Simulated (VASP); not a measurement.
# Si4N (I-43m) in VASP: single point with PBE

Aim: the single point of Si4N with PBE.

All numbers are computed with VASP 6.6.1; they aren't measurements. Logs are shortened: lines on timing, memory, paths and dates and some standing lists are left out, and cuts for length are marked.

**1. The cell of the first run**

Symmetry: I-43m, No. 217, cubic system. Conventional cell: a = 5.347 Å, b = 5.347 Å, c = 5.347 Å, α = 90.00°, β = 90.00°, γ = 90.00°. Within 2.5 Å of Si (site symmetry 3m) lie 1 N at 1.88 Å. Within 2.5 Å of N (site symmetry -43m) lie 4 Si at 1.88 Å.

The cell was generated, and may not be a known phase.

**2. Single point, PBE**

The input, INCAR:

```
PREC     = Accurate       # precision mode
ENCUT    = 600            # plane-wave cutoff, eV
EDIFF    = 1E-6           # SCF threshold, eV
ISMEAR   = 0              # smearing method
SIGMA    = 0.2            # smearing width, eV
LREAL    = F              # projectors in reciprocal space
LASPH    = T              # aspherical terms in the spheres
NELM     = 120            # most SCF steps
ALGO     = Normal         # electronic algorithm
ISIF     = 2              # what is computed and relaxed
LWAVE    = F              # write WAVECAR
LCHARG   = F              # write CHGCAR
GGA      = PE             # functional
NBANDS   = 18             # bands
GGA_COMPAT= F
```

The input, KPOINTS:

```
regular mesh
0
Gamma
  4 4 4
```

The input, POSCAR:

```
Si4N
1.0
   -2.6734904631      2.6734904631      2.6734904631
    2.6734904631     -2.6734904631      2.6734904631
    2.6734904631      2.6734904631     -2.6734904631
Si N
4 1
Direct
    0.4055838536      0.4055838536      0.4055838536
    0.5944161464      0.0000000000      0.0000000000
    0.0000000000      0.0000000000      0.5944161464
    0.0000000000      0.5944161464      0.0000000000
    0.0000000000      0.0000000000      0.0000000000
```

Potentials or basis: VASP PAW PBE potentials, release 64 (Si, N).

Run with:

```
$ cat potpaw_PBE.64/Si/POTCAR potpaw_PBE.64/N/POTCAR > POTCAR
$ mpirun -np 1 vasp_std > vasp.out
```

OUTCAR:

```text
PREC = Accurate
   ENCUT = 600
   EDIFF = 1E-6
   ISMEAR = 0
   LREAL = F
   LASPH = T
   NELM = 120
   ISIF = 2
   GGA = PE

 ion  position               nearest neighbor table
   1  0.406  0.406  0.406-   5 1.88   4 2.77   2 2.77   3 2.77   3 2.77   4 2.77   2 2.77   4 3.07
                             2 3.07   3 3.07
   2  0.594  0.000  0.000-   5 1.88   1 2.77   3 2.77   3 2.77   1 2.77   4 2.77   4 2.77   1 3.07
                             3 3.07   4 3.07
   3  0.000  0.000  0.594-   5 1.88   4 2.77   2 2.77   2 2.77   4 2.77   1 2.77   1 2.77   2 3.07
                             4 3.07   1 3.07
   4  0.000  0.594  0.000-   5 1.88   1 2.77   3 2.77   3 2.77   2 2.77   2 2.77   1 2.77   1 3.07
                             2 3.07   3 3.07
   5  0.000  0.000  0.000-   1 1.88   2 1.88   3 1.88   4 1.88

  LATTYP: Found a body centered cubic cell.
 ALAT       =     5.3469809262

  Lattice vectors:

 A1 = (  -2.6734904631,   2.6734904631,   2.6734904631)
 A2 = (   2.6734904631,  -2.6734904631,   2.6734904631)
 A3 = (   2.6734904631,   2.6734904631,  -2.6734904631)

Analysis of symmetry for initial positions (statically):
=====================================================================
 Subroutine PRICEL returns:
 Original cell was already a primitive cell.

 Routine SETGRP: Setting up the symmetry group for a
 body centered cubic supercell.

 Subroutine GETGRP returns: Found 24 space group operations
 (whereof 24 operations were pure point group operations)
 out of a pool of 48 trial point group operations.

The static configuration has the point symmetry T_d .

Analysis of symmetry for dynamics (positions and initial velocities):
=====================================================================
 Subroutine PRICEL returns:
 Original cell was already a primitive cell.

 Routine SETGRP: Setting up the symmetry group for a
 body centered cubic supercell.

 Subroutine GETGRP returns: Found 24 space group operations
 (whereof 24 operations were pure point group operations)
 out of a pool of 48 trial point group operations.

The dynamic configuration has the point symmetry T_d .

 Subroutine INISYM returns: Found 24 space group operations
 (whereof 24 operations are pure point group operations),
 and found     1 'primitive' translations

----------------------------------------------------------------------------------------

                                     Primitive cell
[... 82 lines left out ...]
   EDIFFG = 0.1E-04   stopping-criterion for IOM
   NSW    =      0    number of steps for IOM
   IBRION =     -1    ionic relax: 0-MD 1-quasi-New 2-CG
   NFREE  =      0    steps in history (QN), initial steepest desc. (CG)
   ISIF   =      2    stress and relaxation
   ISYM   =      2    0-nonsym 1-usesym 2-fastsym
   POTIM  = 0.5000    time-step for ionic-motion
   TEBEG  =    0.0;   TEEND  =   0.0 temperature during run
   PSTRESS=    0.0 pullay stress
   NELECT =      21.0000    total number of electrons
   NUPDOWN=      -1.0000    fix difference up-down
   EMIN   =  10.00;   EMAX   =-10.00  energy-range for DOS
   EFERMI =   0.00;   METHOD = LEGACY
   ISMEAR =     0;   SIGMA  =   0.20  broadening in eV -4-tet -1-fermi 0-gaus
   EFERMI_NEDOS =   21; number of points for ismear=-14 and -15
   IALGO  =     38    algorithm
   IMIX   =      4    mixing-type and parameters
     AMIX     =   0.40;   BMIX     =  1.00
     AMIX_MAG =   1.60;   BMIX_MAG =  1.00
  volume/ion in A,a.u.               =      15.29       103.16
  Fermi-wavevector in a.u.,A,eV,Ry     =   1.064264  2.011167 15.410740  1.132657
  Thomas-Fermi vector in A             =   2.199776
   LORBIT       =      0    0 simple, 1 ext, 2 COOP (PROOUT), +10 PAW based schemes
   GGA     = PE    functional components
   LHFCALC =     F    Hartree Fock is set to
   AEXX    =    0.0000 exact exchange contribution
   IVDW    =     0    specifies the selected vdW correction
   LEPSILON=     F    determine dielectric tensor
   LRPA    =     F    only Hartree local field effects (RPA)
 non-spin polarized calculation
 Gauss-broadening in eV      SIGMA  =   0.20
  energy-cutoff  :      600.00
  volume of cell :       76.44
 maximum number of plane-waves:      2587
 NGX is ok and might be reduce to    40
   NGX = 19   NGY = 19   NGZ = 19

 number of electron      21.0000000 magnetization

 Free energy of the ion-electron system (eV)
  ---------------------------------------------------
  ext. energy  EPLUGINS =         0.00000000
  ---------------------------------------------------
  free energy    TOTEN  =       -27.13879549 eV

  energy without entropy =      -27.10415687  energy(sigma->0) =      -27.12147618

 E-fermi :   8.0300     XC(G=0): -10.4662

 val. band max:        7.9469555494   @ k =   0.2500   0.2500   0.2500
 cond. band min:       8.0590214020   @ k =   0.5000   0.5000   0.5000
 fundamental gap:      0.1120658526
 Fermi energy:         8.0300318436

 k-point     1 :       0.0000    0.0000    0.0000
  band No.  band energies     occupation
      1     -10.3894      2.00000
      2      -1.7521      2.00000
      3      -0.3659      2.00000
      4      -0.3659      2.00000
      5      -0.3659      2.00000
      6       3.5632      2.00000
[... 145 lines left out ...]
      5       2.1854      2.00000
      6       2.1854      2.00000
[... 10 lines left out ...]
     17      15.1804      0.00000
     18      15.9829      0.00000

------------------------ aborting loop because EDIFF is reached ----------------------------------------

  FORCE on cell =-STRESS in cart. coord.  units (eV):
  Direction    XX          YY          ZZ          XY          YZ          ZX
  --------------------------------------------------------------------------------------
  -------------------------------------------------------------------------------------
  Total       -0.3336517     -0.3336517     -0.3336517      0.0000000     -0.0000000     -0.0000000
  in kB       -6.9937163     -6.9937163     -6.9937163      0.0000000     -0.0000000     -0.0000000
  external PRESSURE =      -6.9937163 kB  Pullay stress =       0.0000000 kB

 VOLUME and BASIS-vectors are now :
 -----------------------------------------------------------------------------
  energy-cutoff  :      600.00
  volume of cell :       76.44
      direct lattice vectors                 reciprocal lattice vectors
    -2.673490463  2.673490463  2.673490463     0.000000000  0.187021426  0.187021426
     2.673490463 -2.673490463  2.673490463     0.187021426  0.000000000  0.187021426
     2.673490463  2.673490463 -2.673490463     0.187021426  0.187021426  0.000000000

 POSITION                                       TOTAL-FORCE (eV/Angst)
 -----------------------------------------------------------------------------------
      1.08432      1.08432      1.08432         0.029923      0.029923      0.029923
     -1.58917      1.58917      1.58917         0.029923     -0.029923     -0.029923
      1.58917      1.58917     -1.58917        -0.029923     -0.029923      0.029923
      1.58917     -1.58917      1.58917        -0.029923      0.029923     -0.029923
      0.00000      0.00000      0.00000         0.000000     -0.000000     -0.000000
 -----------------------------------------------------------------------------------
    total drift:                               -0.000000     -0.000000     -0.000000

  FREE ENERGIE OF THE ION-ELECTRON SYSTEM (eV)
  ---------------------------------------------------
  free  energy   TOTEN  =       -27.1387954879 eV

  energy  without entropy=      -27.1041568720  energy(sigma->0) =      -27.12147618
```

stdout:

```text
POSCAR found type information on POSCAR SiN
 POSCAR found :  2 types and       5 ions
 scaLAPACK will be used
 LDA part: xc-table for (Slater+PW92), standard interpolation
 POSCAR, INCAR and KPOINTS ok, starting setup
 FFT: planning ... GRIDC
 FFT: planning ... GRID_SOFT
 FFT: planning ... GRID
 WAVECAR not read
 entering main loop
```

Run time: 18 s. Hardware: 1 thread of Intel Xeon 8481C, shared host; peak memory 0.22 GiB.

Results:

| Quantity | Value |
| --- | --- |
| Free energy | -27.1388 eV |
| Pressure | -0.7 GPa |
| Largest force | 0.052 eV/Å |
| Band gap on the k mesh | zero (an odd number of electrons rules out a gap without spin polarisation) |

Forces on the atoms (eV/Å):
```
Si   0.030  0.030  0.030
Si   0.030 -0.030 -0.030
Si  -0.030 -0.030  0.030
Si  -0.030  0.030 -0.030
N    0.000  0.000  0.000
```

Levels at points of the mesh, in eV from the Fermi level:
```
           k point  band 8  band 9  band 10  band 11  band 12  band 13
(0.00, 0.00, 0.00)   -4.47   -2.38    -2.38    -2.38     0.81     0.81
(0.50, 0.00, 0.00)   -2.32   -2.12    -1.74    -0.72     1.10     1.90
(0.50, 0.50, 0.50)   -3.29   -3.29    -0.45     0.03     0.03     0.03
```

Caveat: the k points lie up to 0.42 Å⁻¹ apart, too coarse for converged energies and pressures of a metal; an odd number of electrons without spin polarisation forces a metal; a magnetic or distorted state may lie lower.

The gap in the log of VASP goes by the Fermi energy; the results here count the filled bands.